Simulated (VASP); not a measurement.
# GdN (Fm-3m) in VASP: a series of runs

GdN is run at these levels: PBE; tasks: single point.

Program: VASP 6.6.1. These are calculated values, not measurements. Logs are shortened: lines on timing, memory, paths and dates and some standing lists are left out, and cuts for length are marked.

## (1) The cell of the first run

It takes space group Fm-3m (No. 225, cubic). The conventional cell has a = 4.999 Å, b = 4.999 Å, c = 4.999 Å, α = 90.00°, β = 90.00°, γ = 90.00°. Within 3.3 Å of Gd (site symmetry m-3m) lie 6 N at 2.50 Å. N (site symmetry m-3m) has 6 Gd at 2.50 Å within 3.3 Å.

## (2) Single point, PBE

The input, INCAR:

```
SYSTEM = GdN
ALGO = Normal ; EDIFF = 1E-6
ENCUT = 600 ; GGA = PE
GGA_COMPAT = .FALSE. ; ISIF = 2
ISMEAR = 0 ; LASPH = .TRUE.
LCHARG = .TRUE. ; LELF = .TRUE.
LMAXMIX = 6 ; LREAL = .FALSE.
LVHAR = .TRUE. ; LWAVE = .FALSE.
NBANDS = 18 ; NELM = 200
PREC = Accurate ; SIGMA = 0.1
```

The input, KPOINTS:

```
k-points
0
G
  6 6 6
  0 0 0
```

The input, POSCAR:

```
GdN
1.0
    0.0000000000      2.4995000000      2.4995000000
    2.4995000000      0.0000000000      2.4995000000
    2.4995000000      2.4995000000      0.0000000000
Gd N
1 1
Direct
    0.0000000000      0.0000000000      0.0000000000
    0.5000000000      0.5000000000      0.5000000000
```

Potentials or basis: VASP PAW PBE potentials, release 64 (Gd, N).

Command:

```bash
$ cat potpaw_PBE.64/Gd/POTCAR potpaw_PBE.64/N/POTCAR > POTCAR
$ mpirun -np 1 vasp_std > vasp.out
```

OUTCAR:

```text
SYSTEM = GdN
   EDIFF = 1E-6
   ENCUT = 600
   GGA = PE
   ISIF = 2
   ISMEAR = 0
   LASPH = .TRUE.
   LREAL = .FALSE.
   NELM = 200
   PREC = Accurate

 ion  position               nearest neighbor table
   1  0.000  0.000  0.000-   2 2.50   2 2.50   2 2.50   2 2.50   2 2.50   2 2.50
   2  0.500  0.500  0.500-   1 2.50   1 2.50   1 2.50   1 2.50   1 2.50   1 2.50

  LATTYP: Found a face centered cubic cell.
 ALAT       =     4.9990000000

  Lattice vectors:

 A1 = (   0.0000000000,   2.4995000000,   2.4995000000)
 A2 = (   2.4995000000,   0.0000000000,   2.4995000000)
 A3 = (   2.4995000000,   2.4995000000,   0.0000000000)

Analysis of symmetry for initial positions (statically):
=====================================================================
 Subroutine PRICEL returns:
 Original cell was already a primitive cell.

 Routine SETGRP: Setting up the symmetry group for a
 face centered cubic supercell.

 Subroutine GETGRP returns: Found 48 space group operations
 (whereof 48 operations were pure point group operations)
 out of a pool of 48 trial point group operations.

The static configuration has the point symmetry O_h .

Analysis of symmetry for dynamics (positions and initial velocities):
=====================================================================
 Subroutine PRICEL returns:
 Original cell was already a primitive cell.

 Routine SETGRP: Setting up the symmetry group for a
 face centered cubic supercell.

 Subroutine GETGRP returns: Found 48 space group operations
 (whereof 48 operations were pure point group operations)
 out of a pool of 48 trial point group operations.

The dynamic configuration has the point symmetry O_h .

 Subroutine INISYM returns: Found 48 space group operations
 (whereof 48 operations are pure point group operations),
 and found     1 'primitive' translations

----------------------------------------------------------------------------------------

                                     Primitive cell

  volume of cell :      31.2313

  direct lattice vectors                    reciprocal lattice vectors
     0.000000000  2.499500000  2.499500000    -0.200040008  0.200040008  0.200040008
     2.499500000  0.000000000  2.499500000     0.200040008 -0.200040008  0.200040008
     2.499500000  2.499500000  0.000000000     0.200040008  0.200040008 -0.200040008

  length of vectors
     3.534826799  3.534826799  3.534826799     0.346479457  0.346479457  0.346479457

  position of ions in fractional coordinates (direct lattice)
     0.000000000  0.000000000  0.000000000
[... 61 lines left out ...]
   ISTART =      0    job   : 0-new  1-cont  2-samecut
   ICHARG =      2    charge: 1-file 2-atom 10-const
   ISPIN  =      1    spin polarized calculation?
   LNONCOLLINEAR =      F non collinear calculations
   LSORBIT =      F    spin-orbit coupling
   LASPH  =      T    aspherical Exc in radial PAW
   ENCUT  =  600.0 eV  44.10 Ry    6.64 a.u.   7.06  7.06  7.06*2*pi/ulx,y,z
   NELM   =    200;   NELMIN=  2; NELMDL= -5     # of ELM steps
   EDIFF  = 0.1E-05   stopping-criterion for ELM
   LREAL  =      F    real-space projection
[... 7 lines left out ...]
   TEBEG  =    0.0;   TEEND  =   0.0 temperature during run
   PSTRESS=    0.0 pullay stress
   NELECT =      23.0000    total number of electrons
   NUPDOWN=      -1.0000    fix difference up-down
   EMIN   =  10.00;   EMAX   =-10.00  energy-range for DOS
   EFERMI =   0.00;   METHOD = LEGACY
   ISMEAR =     0;   SIGMA  =   0.10  broadening in eV -4-tet -1-fermi 0-gaus
   EFERMI_NEDOS =   21; number of points for ismear=-14 and -15
   IALGO  =     38    algorithm
   IMIX   =      4    mixing-type and parameters
     AMIX     =   0.40;   BMIX     =  1.00
     AMIX_MAG =   1.60;   BMIX_MAG =  1.00
  volume/ion in A,a.u.               =      15.62       105.38
  Fermi-wavevector in a.u.,A,eV,Ry     =   1.478385  2.793743 29.737208  2.185623
  Thomas-Fermi vector in A             =   2.592673
   LORBIT       =      0    0 simple, 1 ext, 2 COOP (PROOUT), +10 PAW based schemes
   GGA     = PE    functional components
   LHFCALC =     F    Hartree Fock is set to
   AEXX    =    0.0000 exact exchange contribution
   IVDW    =     0    specifies the selected vdW correction
   LEPSILON=     F    determine dielectric tensor
   LRPA    =     F    only Hartree local field effects (RPA)
 non-spin polarized calculation
 Gauss-broadening in eV      SIGMA  =   0.10
  energy-cutoff  :      600.00
  volume of cell :       31.23
 maximum number of plane-waves:      1056
   NGX = 15   NGY = 15   NGZ = 15

 number of electron      23.0000002 magnetization

 Free energy of the ion-electron system (eV)
  ---------------------------------------------------
  ext. energy  EPLUGINS =         0.00000000
  ---------------------------------------------------
  free energy    TOTEN  =       -15.45102106 eV

  energy without entropy =      -15.27743899  energy(sigma->0) =      -15.36423003

 E-fermi :   3.5940     XC(G=0): -11.5714

 val. band max:        3.5934450648   @ k =  -0.3333   0.3333   0.0000
 cond. band min:       3.5949484316   @ k =   0.1667   0.1667   0.0000
 fundamental gap:      0.0015033668
 Fermi energy:         3.5940405077

 k-point     1 :       0.0000    0.0000    0.0000
  band No.  band energies     occupation
      1     -37.9871      2.00000
      2     -15.4405      2.00000
      3     -15.4405      2.00000
      4     -15.4405      2.00000
      5      -9.5331      2.00000
      6       2.1749      2.00000
[... 313 lines left out ...]
      5      -8.8217      2.00000
      6       1.3726      2.00000
[... 10 lines left out ...]
     17       9.4918      0.00000
     18      11.0725      0.00000

------------------------ aborting loop because EDIFF is reached ----------------------------------------

  FORCE on cell =-STRESS in cart. coord.  units (eV):
  Direction    XX          YY          ZZ          XY          YZ          ZX
  --------------------------------------------------------------------------------------
  -------------------------------------------------------------------------------------
  Total       -1.7173224     -1.7173224     -1.7173224      0.0000000     -0.0000000     -0.0000000
  in kB      -88.0994112    -88.0994112    -88.0994112      0.0000000     -0.0000000     -0.0000000
  external PRESSURE =     -88.0994112 kB  Pullay stress =       0.0000000 kB

 VOLUME and BASIS-vectors are now :
 -----------------------------------------------------------------------------
  energy-cutoff  :      600.00
  volume of cell :       31.23
      direct lattice vectors                 reciprocal lattice vectors
     0.000000000  2.499500000  2.499500000    -0.200040008  0.200040008  0.200040008
     2.499500000  0.000000000  2.499500000     0.200040008 -0.200040008  0.200040008
     2.499500000  2.499500000  0.000000000     0.200040008  0.200040008 -0.200040008

 POSITION                                       TOTAL-FORCE (eV/Angst)
 -----------------------------------------------------------------------------------
      0.00000      0.00000      0.00000         0.000000      0.000000      0.000000
      2.49950      2.49950      2.49950        -0.000000     -0.000000     -0.000000
 -----------------------------------------------------------------------------------
    total drift:                                0.000000      0.000000      0.000000

  FREE ENERGIE OF THE ION-ELECTRON SYSTEM (eV)
  ---------------------------------------------------
  free  energy   TOTEN  =       -15.4510210599 eV

  energy  without entropy=      -15.2774389945  energy(sigma->0) =      -15.36423003
```

OSZICAR:

```text
N       E                     dE             d eps       ncg     rms          rms(c)
DAV:   1     0.133431313328E+03    0.13343E+03   -0.93081E+03   720   0.705E+03
DAV:   2     0.551360669656E+01   -0.12792E+03   -0.11954E+03   728   0.383E+02
DAV:   3    -0.179612577696E+02   -0.23475E+02   -0.22608E+02   890   0.160E+02
[... 31 lines left out ...]
DAV:  35    -0.154510302402E+02    0.37859E-06   -0.10774E-05   858   0.257E-02    0.163E-01
DAV:  36    -0.154510281663E+02    0.20739E-05   -0.16409E-07   396   0.139E-02    0.139E-01
DAV:  37    -0.154510225244E+02    0.56419E-05   -0.57066E-06   706   0.702E-02    0.709E-02
DAV:  38    -0.154510214474E+02    0.10769E-05   -0.11247E-06   404   0.293E-02    0.419E-02
DAV:  39    -0.154510210599E+02    0.38749E-06   -0.16989E-06   506   0.181E-02
   1 F= -.15451021E+02 E0= -.15364230E+02  d E =-.173582E+00
```

It took 58 s on 1 thread of Intel Xeon 8481C, shared host; peak memory 0.17 GiB.

Results:

| Item | Value |
| --- | --- |
| Free energy | -15.4510 eV |
| Pressure | -8.8 GPa |
| Band gap on the k mesh | zero (an odd number of electrons rules out a gap without spin polarisation) |

Caveat: the k points lie up to 0.36 Å⁻¹ apart, too coarse for converged energies and pressures of a metal; spin-orbit coupling is left out, which moves the levels of the heavy elements; an odd number of electrons without spin polarisation forces a metal; a magnetic or distorted state may lie lower; the run has no spin polarisation; semilocal functionals describe open f shells poorly, which spoils levels, moments and volumes.

## (3) Single point, PBE

This run uses another cell than the first one, of 14.42 Å³/atom.

The input, INCAR:

```
SYSTEM = GdN
ALGO = Normal
EDIFF = 1E-6
ENCUT = 600
GGA = PE
GGA_COMPAT = .FALSE.
ISIF = 2
ISMEAR = 0
LASPH = .TRUE.
LCHARG = .FALSE.
LMAXMIX = 6
LREAL = .FALSE.
LWAVE = .FALSE.
NBANDS = 18
NELM = 200
PREC = Accurate
SIGMA = 0.1
```

The input, KPOINTS:

```
k-points
0
G
  8 8 8
  0 0 0
```

The input, POSCAR:

```
GdN
1.0
    0.0000000000      2.4342327492      2.4342327492
    2.4342327492      0.0000000000      2.4342327492
    2.4342327492      2.4342327492      0.0000000000
Gd N
1 1
Direct
    0.0000000000      0.0000000000      0.0000000000
    0.5000000000      0.5000000000      0.5000000000
```

Potentials or basis: VASP PAW PBE potentials, release 64 (Gd, N).

Command:

```bash
$ cat potpaw_PBE.64/Gd/POTCAR potpaw_PBE.64/N/POTCAR > POTCAR
$ mpirun -np 1 vasp_std > vasp.out
```

It used 120 s of CPU time on 1 thread of Intel Xeon 8481C (shared host).

The run converged. Its results:

```
Free energy            : -15.5174 eV
Pressure               : 0.1 GPa
Band gap on the k mesh : zero (an odd number of electrons rules out a gap without spin polarisation)
```

Levels at points of the mesh, in eV from the Fermi level:
```csv
k point,band 8,band 9,band 10,band 11,band 12,band 13,band 14,band 15
"(0.00, 0.00, 0.00)",-1.58,-0.19,0.08,0.08,0.08,1.29,1.29,1.29
"(0.50, 0.00, 0.00)",-2.76,-0.17,-0.17,-0.13,0.03,0.03,0.09,0.14
"(0.50, 0.50, 0.00)",-1.15,-0.14,-0.05,-0.04,-0.04,0.05,0.14,0.93
```

Caveat: spin-orbit coupling is left out, which moves the levels of the heavy elements; an odd number of electrons without spin polarisation forces a metal; a magnetic or distorted state may lie lower; the run has no spin polarisation; semilocal functionals describe open f shells poorly, which spoils levels, moments and volumes. With open d or f shells a metallic result of PBE can be an artefact of self-interaction; +U or a hybrid may open a gap.

## (4) Single point, PBE

This run uses another cell than the first one, of 14.40 Å³/atom.

The input, INCAR:

```
SYSTEM = GdN
  PREC = Accurate
  ENCUT = 600
  EDIFF = 1E-6
  ISMEAR = 0
  SIGMA = 0.1
  LREAL = .False.
  LASPH = .True.
  NELM = 200
  ALGO = Normal
  ISIF = 2
  LWAVE = .False.
  LCHARG = .False.
  GGA = PE
  NBANDS = 18
  GGA_COMPAT = .False.
  LMAXMIX = 6
```

The input, KPOINTS:

```
regular mesh
0
Gamma
  14 14 14
  0 0 0
```

The input, POSCAR:

```
GdN
1.0
    0.0000000000      2.4329327275      2.4329327275
    2.4329327275      0.0000000000      2.4329327275
    2.4329327275      2.4329327275      0.0000000000
Gd N
1 1
Direct
    0.0000000000      0.0000000000      0.0000000000
    0.5000000000      0.5000000000      0.5000000000
```

Command:

```bash
$ cat potpaw_PBE.64/Gd/POTCAR potpaw_PBE.64/N/POTCAR > POTCAR
$ mpirun -np 1 vasp_std > vasp.out
```

It took 4.9 min on 1 thread of Intel Xeon 8481C, shared host; peak memory 0.23 GiB.

The run converged. Its results:

```yaml
Free_energy: -15.5173 eV
Pressure: 0.4 GPa
Band_gap_on_the_k_mesh: zero (an odd number of electrons rules out a gap without spin polarisation)
```

Levels at points of the mesh, in eV from the Fermi level:
```
           k point  band 7  band 8  band 9  band 10  band 11  band 12  band 13  band 14  band 15  band 16
(0.00, 0.00, 0.00)   -1.58   -1.58   -0.19     0.08     0.08     0.08     1.30     1.30     1.30     3.37
(0.50, 0.00, 0.00)   -2.76   -2.76   -0.17    -0.17    -0.13     0.03     0.03     0.09     0.14     5.84
(0.50, 0.50, 0.00)   -1.35   -1.14   -0.14    -0.05    -0.04    -0.04     0.05     0.14     0.93     0.93
```

Caveat: spin-orbit coupling is left out, which moves the levels of the heavy elements; an odd number of electrons without spin polarisation forces a metal; a magnetic or distorted state may lie lower; the run has no spin polarisation; semilocal functionals describe open f shells poorly, which spoils levels, moments and volumes.

## (5) Summary

```csv
cell,k mesh,gap on the mesh (eV),pressure (GPa)
"a = 3.535 Å, angles 60.0°, 2 atoms",6 × 6 × 6,none,-8.8
"a = 3.443 Å, angles 60.0°, 2 atoms",8 × 8 × 8,none,0.1
"a = 3.441 Å, angles 60.0°, 2 atoms",14 × 14 × 14,none,0.4
```

Alike in all rows: task single point; level PBE; potentials or basis VASP PAW PBE potentials, release 64 (Gd, N); no spin polarisation; cutoff (eV) 600; smearing gaussian 0.1 eV.

Caveats: some runs use coarse meshes; spin-orbit coupling is left out, which moves the levels of the heavy elements; an odd number of electrons without spin polarisation forces a metal; a magnetic or distorted state may lie lower; the run has no spin polarisation; semilocal functionals describe open f shells poorly, which spoils levels, moments and volumes.

Absolute energies hang on the potentials; compare differences alone.
